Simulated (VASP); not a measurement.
# BaS (P6_3/mmc) in VASP: a series of runs

BaS is run at these levels: PBE; tasks: single point.

Program: VASP 6.6.1. These are calculated values, not measurements. Logs are shortened: lines on timing, memory, paths and dates and some standing lists are left out, and cuts for length are marked.

## 1. The cell of the first run

It takes space group P6_3/mmc (No. 194, hexagonal). Conventional cell: a = 4.412 Å, b = 4.412 Å, c = 7.754 Å, α = 90.00°, β = 90.00°, γ = 120.00°. Within 4.2 Å of Ba (site symmetry -6m2) lie 6 S at 3.20 Å. S (site symmetry -3m) has 6 Ba at 3.20 Å and 2 S at 3.88 Å within 4.2 Å.

## 2. Single point, PBE

INCAR reads:

```
ALGO = Normal
EDIFF = 1E-6
ENCUT = 520
GGA = PE
ISIF = 2
ISMEAR = 0
LASPH = True
LCHARG = False
LREAL = False
LWAVE = False
NBANDS = 24
NELM = 60
PREC = Accurate
SIGMA = 0.05
```

KPOINTS reads:

```
k-points
0
Gamma
  8 8 6
```

POSCAR reads:

```
BaS
1.0
    4.4123825862      0.0000000000      0.0000000000
   -2.2061912931      3.8212354109      0.0000000000
    0.0000000000      0.0000000000      7.7539147376
Ba S
2 2
Direct
    0.3333333333      0.6666666667      0.2500000000
    0.6666666667      0.3333333333      0.7500000000
    0.0000000000      0.0000000000      0.0000000000
    0.0000000000      0.0000000000      0.5000000000
```

Potentials or basis: VASP PAW PBE potentials, release 64 (Ba_sv, S).

Run with:

```
$ cat potpaw_PBE.64/Ba_sv/POTCAR potpaw_PBE.64/S/POTCAR > POTCAR
$ mpirun -np 1 vasp_std > vasp.out
```

OUTCAR:

```text
EDIFF = 1E-6
   ENCUT = 520
   GGA = PE
   ISIF = 2
   ISMEAR = 0
   LASPH = True
   LREAL = False
   NELM = 60
   PREC = Accurate

 ion  position               nearest neighbor table
   1  0.333  0.667  0.250-   3 3.20   4 3.20   3 3.20   4 3.20   3 3.20   4 3.20   2 4.64   2 4.64
                             2 4.64   2 4.64   2 4.64   2 4.64
   2  0.667  0.333  0.750-   3 3.20   4 3.20   3 3.20   4 3.20   3 3.20   4 3.20   1 4.64   1 4.64
                             1 4.64   1 4.64   1 4.64   1 4.64
   3  0.000  0.000  0.000-   1 3.20   2 3.20   2 3.20   1 3.20   2 3.20   1 3.20
   4  0.000  0.000  0.500-   1 3.20   2 3.20   2 3.20   1 3.20   2 3.20   1 3.20

  LATTYP: Found a hexagonal cell.
 ALAT       =     4.4123825862
 C/A-ratio  =     1.7573078912

  Lattice vectors:

 A1 = (   4.4123825862,   0.0000000000,   0.0000000000)
 A2 = (  -2.2061912931,   3.8212354109,   0.0000000000)
 A3 = (   0.0000000000,   0.0000000000,   7.7539147376)

Analysis of symmetry for initial positions (statically):
=====================================================================
 Subroutine PRICEL returns:
 Original cell was already a primitive cell.

 Routine SETGRP: Setting up the symmetry group for a
 hexagonal supercell.

 Subroutine GETGRP returns: Found 24 space group operations
 (whereof 12 operations were pure point group operations)
 out of a pool of 24 trial point group operations.

The static configuration has the point symmetry D_3d.
 The point group associated with its full space group is D_6h.

Analysis of symmetry for dynamics (positions and initial velocities):
=====================================================================
 Subroutine PRICEL returns:
 Original cell was already a primitive cell.

 Routine SETGRP: Setting up the symmetry group for a
 hexagonal supercell.

 Subroutine GETGRP returns: Found 24 space group operations
 (whereof 12 operations were pure point group operations)
 out of a pool of 24 trial point group operations.

The dynamic configuration has the point symmetry D_3d.
 The point group associated with its full space group is D_6h.

 Subroutine INISYM returns: Found 24 space group operations
 (whereof 12 operations are pure point group operations),
 and found     1 'primitive' translations

----------------------------------------------------------------------------------------

                                     Primitive cell

  volume of cell :     130.7368

  direct lattice vectors                    reciprocal lattice vectors
     4.412382586  0.000000000  0.000000000     0.226634926  0.130847735  0.000000000
    -2.206191293  3.821235411  0.000000000     0.000000000  0.261695471  0.000000000
     0.000000000  0.000000000  7.753914738     0.000000000  0.000000000  0.128967113

  length of vectors
     4.412382586  4.412382586  7.753914738     0.261695471  0.261695471  0.128967113

  position of ions in fractional coordinates (direct lattice)
     0.333333333  0.666666667  0.250000000
     0.666666667  0.333333333  0.750000000
     0.000000000  0.000000000  0.000000000
     0.000000000  0.000000000  0.500000000

  ion indices of the primitive-cell ions
   primitive index   ion index
                 1           1
                 2           2
                 3           3
                 4           4

----------------------------------------------------------------------------------------

 KPOINTS: k-points

Automatic generation of k-mesh.
 Grid dimensions read from file:
 generate k-points for:    8    8    6

 Generating k-lattice:

  Cartesian coordinates                     Fractional coordinates (reciprocal lattice)
     0.028329366  0.016355967  0.000000000     0.125000000 -0.000000000  0.000000000
     0.000000000  0.032711934  0.000000000     0.000000000  0.125000000  0.000000000
     0.000000000  0.000000000  0.021494519     0.000000000  0.000000000  0.166666667

  Length of vectors
     0.032711934  0.032711934  0.021494519

  Shift w.r.t. Gamma in fractional coordinates (k-lattice)
     0.000000000  0.000000000  0.000000000

 Subroutine IBZKPT returns following result:
 ===========================================

 Found     40 irreducible k-points:

 Following reciprocal coordinates:
            Coordinates               Weight
  0.000000  0.000000  0.000000      1.000000
  0.125000  0.000000  0.000000      6.000000
  0.250000  0.000000  0.000000      6.000000
  0.375000  0.000000  0.000000      6.000000
  0.500000  0.000000  0.000000      3.000000
  0.125000  0.125000  0.000000      6.000000
[... 16 lines left out ...]
  0.250000  0.000000  0.333333     12.000000
  0.375000  0.000000  0.333333     12.000000
 [... further k-points ...]
   k-points           NKPTS =     40   k-points in BZ     NKDIM =     40   number of bands    NBANDS=     24
   number of dos      NEDOS =    301   number of ions     NIONS =      4
   total plane-waves  NPLWV =  77760
   dimension x,y,z NGX =    36 NGY =   36 NGZ =   60
   dimension x,y,z NGXF=    72 NGYF=   72 NGZF=  120
   ions per type =               2   2
   NGX,Y,Z   is equivalent  to a cutoff of  13.56, 13.56, 12.86 a.u.
   NGXF,Y,Z  is equivalent  to a cutoff of  27.13, 27.13, 25.73 a.u.
 SYSTEM =  unknown system
   PREC   = accura    normal or accurate (medium, high low for compatibility)
   ISTART =      0    job   : 0-new  1-cont  2-samecut
   ICHARG =      2    charge: 1-file 2-atom 10-const
   ISPIN  =      1    spin polarized calculation?
   LNONCOLLINEAR =      F non collinear calculations
   LSORBIT =      F    spin-orbit coupling
   LASPH  =      T    aspherical Exc in radial PAW
   ENCUT  =  520.0 eV  38.22 Ry    6.18 a.u.   8.20  8.20 14.42*2*pi/ulx,y,z
   NELM   =     60;   NELMIN=  2; NELMDL= -5     # of ELM steps
   EDIFF  = 0.1E-05   stopping-criterion for ELM
   LREAL  =      F    real-space projection
   EDIFFG = 0.1E-04   stopping-criterion for IOM
   NSW    =      0    number of steps for IOM
   IBRION =     -1    ionic relax: 0-MD 1-quasi-New 2-CG
   NFREE  =      0    steps in history (QN), initial steepest desc. (CG)
   ISIF   =      2    stress and relaxation
   ISYM   =      2    0-nonsym 1-usesym 2-fastsym
   POTIM  = 0.5000    time-step for ionic-motion
   TEBEG  =    0.0;   TEEND  =   0.0 temperature during run
   PSTRESS=    0.0 pullay stress
   NELECT =      32.0000    total number of electrons
   NUPDOWN=      -1.0000    fix difference up-down
   EMIN   =  10.00;   EMAX   =-10.00  energy-range for DOS
   EFERMI =   0.00;   METHOD = LEGACY
   ISMEAR =     0;   SIGMA  =   0.05  broadening in eV -4-tet -1-fermi 0-gaus
   EFERMI_NEDOS =   21; number of points for ismear=-14 and -15
   IALGO  =     38    algorithm
   IMIX   =      4    mixing-type and parameters
     AMIX     =   0.40;   BMIX     =  1.00
     AMIX_MAG =   1.60;   BMIX_MAG =  1.00
  volume/ion in A,a.u.               =      32.68       220.56
  Fermi-wavevector in a.u.,A,eV,Ry     =   1.024060  1.935193 14.268421  1.048699
  Thomas-Fermi vector in A             =   2.157827
   LORBIT       =      0    0 simple, 1 ext, 2 COOP (PROOUT), +10 PAW based schemes
   GGA     = PE    functional components
   LHFCALC =     F    Hartree Fock is set to
   AEXX    =    0.0000 exact exchange contribution
   IVDW    =     0    specifies the selected vdW correction
   LEPSILON=     F    determine dielectric tensor
   LRPA    =     F    only Hartree local field effects (RPA)
 non-spin polarized calculation
 Gauss-broadening in eV      SIGMA  =   0.05
  energy-cutoff  :      520.00
  volume of cell :      130.74
 maximum number of plane-waves:      3544
 NGX is ok and might be reduce to    36

 number of electron      32.0000000 magnetization

 Free energy of the ion-electron system (eV)
  ---------------------------------------------------
  ext. energy  EPLUGINS =         0.00000000
  ---------------------------------------------------
  free energy    TOTEN  =       -20.13771569 eV

  energy without entropy =      -20.13771569  energy(sigma->0) =      -20.13771569

 E-fermi :   2.1923     XC(G=0):  -8.5959

 val. band max:        1.9578416443   @ k =   0.0000   0.0000   0.0000
 cond. band min:       3.8634209101   @ k =   0.5000   0.0000   0.0000
 fundamental gap:      1.9055792658
 Fermi energy:         2.1922549912

 k-point     1 :       0.0000    0.0000    0.0000
  band No.  band energies     occupation
      1     -24.6780      2.00000
      2     -24.6451      2.00000
      3     -10.7902      2.00000
      4      -9.7519      2.00000
      5      -9.7519      2.00000
      6      -9.7286      2.00000
[... 16 lines left out ...]
     23       6.1242      0.00000
     24       8.0724      0.00000

 k-point     2 :       0.1250    0.0000    0.0000
  band No.  band energies     occupation
      1     -24.6714      2.00000
      2     -24.6409      2.00000
      3     -10.7142      2.00000
      4      -9.9865      2.00000
      5      -9.8195      2.00000
      6      -9.7808      2.00000
[... 16 lines left out ...]
     23       7.0204      0.00000
     24       7.6404      0.00000

 k-point     3 :       0.2500    0.0000    0.0000
  band No.  band energies     occupation
      1     -24.6550      2.00000
      2     -24.6311      2.00000
      3     -10.5011      2.00000
      4     -10.3788      2.00000
      5      -9.9811      2.00000
      6      -9.8368      2.00000
[... 16 lines left out ...]
     23       7.2486      0.00000
     24       7.5166      0.00000
[... 514 lines left out ...]
 k-point    23 :       0.2500    0.0000    0.3333
  band No.  band energies     occupation
      1     -24.6490      2.00000
      2     -24.6371      2.00000
      3     -10.4668      2.00000
      4     -10.3943      2.00000
      5      -9.9444      2.00000
      6      -9.8169      2.00000
[... 16 lines left out ...]
     23       7.1719      0.00000
     24       7.8918      0.00000

 k-point    24 :       0.3750    0.0000    0.3333
  band No.  band energies     occupation
      1     -24.6336      2.00000
      2     -24.6261      2.00000
      3     -10.6042      2.00000
      4     -10.4188      2.00000
      5      -9.9485      2.00000
      6      -9.8617      2.00000
[... 16 lines left out ...]
     23       7.6220      0.00000
     24       8.3487      0.00000

 [... further k-points ...]

------------------------ aborting loop because EDIFF is reached ----------------------------------------

  FORCE on cell =-STRESS in cart. coord.  units (eV):
  Direction    XX          YY          ZZ          XY          YZ          ZX
  --------------------------------------------------------------------------------------
  -------------------------------------------------------------------------------------
  Total        0.4804298      0.4804298      0.5004718      0.0000000      0.0000000      0.0000000
  in kB        5.8876578      5.8876578      6.1332713      0.0000000      0.0000000      0.0000000
  external PRESSURE =       5.9695290 kB  Pullay stress =       0.0000000 kB

 VOLUME and BASIS-vectors are now :
 -----------------------------------------------------------------------------
  energy-cutoff  :      520.00
  volume of cell :      130.74
      direct lattice vectors                 reciprocal lattice vectors
     4.412382586  0.000000000  0.000000000     0.226634926  0.130847735  0.000000000
    -2.206191293  3.821235411  0.000000000     0.000000000  0.261695471  0.000000000
     0.000000000  0.000000000  7.753914738     0.000000000  0.000000000  0.128967113

 POSITION                                       TOTAL-FORCE (eV/Angst)
 -----------------------------------------------------------------------------------
     -0.00000      2.54749      1.93848         0.000000      0.000000      0.000000
      2.20619      1.27375      5.81544        -0.000000     -0.000000      0.000000
      0.00000      0.00000      0.00000        -0.000000      0.000000      0.000000
      0.00000      0.00000      3.87696         0.000000      0.000000      0.000000
 -----------------------------------------------------------------------------------
    total drift:                               -0.000000      0.000000     -0.000000

  FREE ENERGIE OF THE ION-ELECTRON SYSTEM (eV)
  ---------------------------------------------------
  free  energy   TOTEN  =       -20.1377156880 eV

  energy  without entropy=      -20.1377156880  energy(sigma->0) =      -20.13771569
```

It took 1.8 min on 1 thread of Intel Xeon Platinum 8259CL at 2.50GHz (Skylake/Cascade Lake), shared host; peak memory 0.32 GiB.

What came out:

| Property | Result |
| --- | --- |
| Free energy | -20.1377 eV |
| Pressure | 0.6 GPa |
| Band gap on the k mesh | 1.91 eV (least direct gap 2.20 eV) |

Caveat: spin-orbit coupling is left out, which moves the levels of the heavy elements. A k mesh can miss the band edges.

## 3. Single point, PBE

INCAR reads:

```
SYSTEM = BaS
PREC = Accurate
ENCUT = 520
EDIFF = 1E-7
ISMEAR = -5
SIGMA = 0.1
LREAL = .False.
LASPH = .True.
NELM = 100
ALGO = Normal
ISIF = 2
LWAVE = .False.
LCHARG = .False.
GGA = PE
NBANDS = 24
```

KPOINTS reads:

```
Automatic mesh
0
Gamma
  8 8 6
  0 0 0
```

POSCAR is that of step 2.

Potentials or basis: VASP PAW PBE potentials, release 64 (Ba_sv, S).

Run with:

```
$ cat potpaw_PBE.64/Ba_sv/POTCAR potpaw_PBE.64/S/POTCAR > POTCAR
$ mpirun -np 1 vasp_std > vasp.out
```

OUTCAR:

```text
SYSTEM = BaS
   PREC = Accurate
   ENCUT = 520
   EDIFF = 1E-7
   ISMEAR = -5
   LREAL = .False.
   LASPH = .True.
   NELM = 100
   ISIF = 2
   GGA = PE

 ion  position               nearest neighbor table
   1  0.333  0.667  0.250-   3 3.20   4 3.20   3 3.20   4 3.20   3 3.20   4 3.20   2 4.64   2 4.64
                             2 4.64   2 4.64   2 4.64   2 4.64
   2  0.667  0.333  0.750-   3 3.20   4 3.20   3 3.20   4 3.20   3 3.20   4 3.20   1 4.64   1 4.64
                             1 4.64   1 4.64   1 4.64   1 4.64
   3  0.000  0.000  0.000-   1 3.20   2 3.20   2 3.20   1 3.20   2 3.20   1 3.20
   4  0.000  0.000  0.500-   1 3.20   2 3.20   2 3.20   1 3.20   2 3.20   1 3.20

  LATTYP: Found a hexagonal cell.
 ALAT       =     4.4123825862
 C/A-ratio  =     1.7573078912

  Lattice vectors:

 A1 = (   4.4123825862,   0.0000000000,   0.0000000000)
 A2 = (  -2.2061912931,   3.8212354109,   0.0000000000)
 A3 = (   0.0000000000,   0.0000000000,   7.7539147376)

Analysis of symmetry for initial positions (statically):
=====================================================================
 Subroutine PRICEL returns:
 Original cell was already a primitive cell.

 Routine SETGRP: Setting up the symmetry group for a
 hexagonal supercell.

 Subroutine GETGRP returns: Found 24 space group operations
 (whereof 12 operations were pure point group operations)
 out of a pool of 24 trial point group operations.

The static configuration has the point symmetry D_3d.
 The point group associated with its full space group is D_6h.

Analysis of symmetry for dynamics (positions and initial velocities):
=====================================================================
 Subroutine PRICEL returns:
 Original cell was already a primitive cell.

 Routine SETGRP: Setting up the symmetry group for a
 hexagonal supercell.

[... 127 lines left out ...]
   EFERMI_NEDOS =   21; number of points for ismear=-14 and -15
   IALGO  =     38    algorithm
   IMIX   =      4    mixing-type and parameters
     AMIX     =   0.40;   BMIX     =  1.00
     AMIX_MAG =   1.60;   BMIX_MAG =  1.00
  volume/ion in A,a.u.               =      32.68       220.56
  Fermi-wavevector in a.u.,A,eV,Ry     =   1.024060  1.935193 14.268421  1.048699
  Thomas-Fermi vector in A             =   2.157827
   LORBIT       =      0    0 simple, 1 ext, 2 COOP (PROOUT), +10 PAW based schemes
   GGA     = PE    functional components
   LHFCALC =     F    Hartree Fock is set to
   AEXX    =    0.0000 exact exchange contribution
   IVDW    =     0    specifies the selected vdW correction
   LEPSILON=     F    determine dielectric tensor
   LRPA    =     F    only Hartree local field effects (RPA)
 non-spin polarized calculation
 Fermi weights with tetrahedron method with Bloechl corrections
  energy-cutoff  :      520.00
  volume of cell :      130.74
 maximum number of plane-waves:      3544
 NGX is ok and might be reduce to    36

 number of electron      32.0000000 magnetization

 Free energy of the ion-electron system (eV)
  ---------------------------------------------------
  ext. energy  EPLUGINS =         0.00000000
  ---------------------------------------------------
  free energy    TOTEN  =       -20.13771575 eV

  energy without entropy =      -20.13771575  energy(sigma->0) =      -20.13771575

 E-fermi :   1.9703     XC(G=0):  -8.5959

 val. band max:        1.9577985181   @ k =   0.0000   0.0000   0.0000
 cond. band min:       3.8634173250   @ k =   0.5000   0.0000   0.0000
 fundamental gap:      1.9056188069
 Fermi energy:         1.9702927049

 k-point     1 :       0.0000    0.0000    0.0000
  band No.  band energies     occupation
      1     -24.6780      2.00000
      2     -24.6451      2.00000
      3     -10.7902      2.00000
      4      -9.7519      2.00000
      5      -9.7519      2.00000
      6      -9.7286      2.00000
[... 637 lines left out ...]
     23       7.6220      0.00000
     24       8.3487      0.00000

 [... further k-points ...]

------------------------ aborting loop because EDIFF is reached ----------------------------------------

  FORCE on cell =-STRESS in cart. coord.  units (eV):
  Direction    XX          YY          ZZ          XY          YZ          ZX
  --------------------------------------------------------------------------------------
  -------------------------------------------------------------------------------------
  Total        0.4815712      0.4815712      0.5013570      0.0000000     -0.0000000      0.0000000
  in kB        5.9016456      5.9016456      6.1441201      0.0000000     -0.0000000      0.0000000
  external PRESSURE =       5.9824705 kB  Pullay stress =       0.0000000 kB

 VOLUME and BASIS-vectors are now :
 -----------------------------------------------------------------------------
  energy-cutoff  :      520.00
  volume of cell :      130.74
      direct lattice vectors                 reciprocal lattice vectors
     4.412382586  0.000000000  0.000000000     0.226634926  0.130847735  0.000000000
    -2.206191293  3.821235411  0.000000000     0.000000000  0.261695471  0.000000000
     0.000000000  0.000000000  7.753914738     0.000000000  0.000000000  0.128967113

 POSITION                                       TOTAL-FORCE (eV/Angst)
 -----------------------------------------------------------------------------------
     -0.00000      2.54749      1.93848         0.000000      0.000000      0.000000
      2.20619      1.27375      5.81544         0.000000     -0.000000      0.000000
      0.00000      0.00000      0.00000        -0.000000      0.000000      0.000000
      0.00000      0.00000      3.87696        -0.000000      0.000000      0.000000
 -----------------------------------------------------------------------------------
    total drift:                               -0.000000      0.000000     -0.000000

  FREE ENERGIE OF THE ION-ELECTRON SYSTEM (eV)
  ---------------------------------------------------
  free  energy   TOTEN  =       -20.1377157479 eV

  energy  without entropy=      -20.1377157479  energy(sigma->0) =      -20.13771575
```

Run time: 1.9 min. Hardware: 1 thread of Intel Xeon Platinum 8259CL at 2.50GHz (Skylake/Cascade Lake), shared host; peak memory 0.33 GiB.

What came out:

```yaml
Free_energy: -20.1377 eV
Pressure: 0.6 GPa
Band_gap_on_the_k_mesh: 1.91 eV (least direct gap 2.20 eV)
```

Levels at points of the mesh, in eV from the valence-band top:
| k point | band 14 | band 15 | band 16 | band 17 | band 18 | band 19 |
| --- | --- | --- | --- | --- | --- | --- |
| (0.00, 0.00, 0.00) | -0.78 | -0.78 | 0.00 | 2.74 | 2.95 | 3.59 |
| (0.50, 0.00, 0.00) | -1.39 | -0.58 | -0.29 | 1.91 | 4.06 | 4.50 |
| (0.00, 0.00, 0.50) | -0.92 | -0.92 | -0.92 | 3.95 | 3.95 | 4.01 |
| (0.50, 0.00, 0.50) | -1.29 | -1.00 | -1.00 | 2.92 | 2.92 | 5.37 |

Caveat: spin-orbit coupling is left out, which moves the levels of the heavy elements.
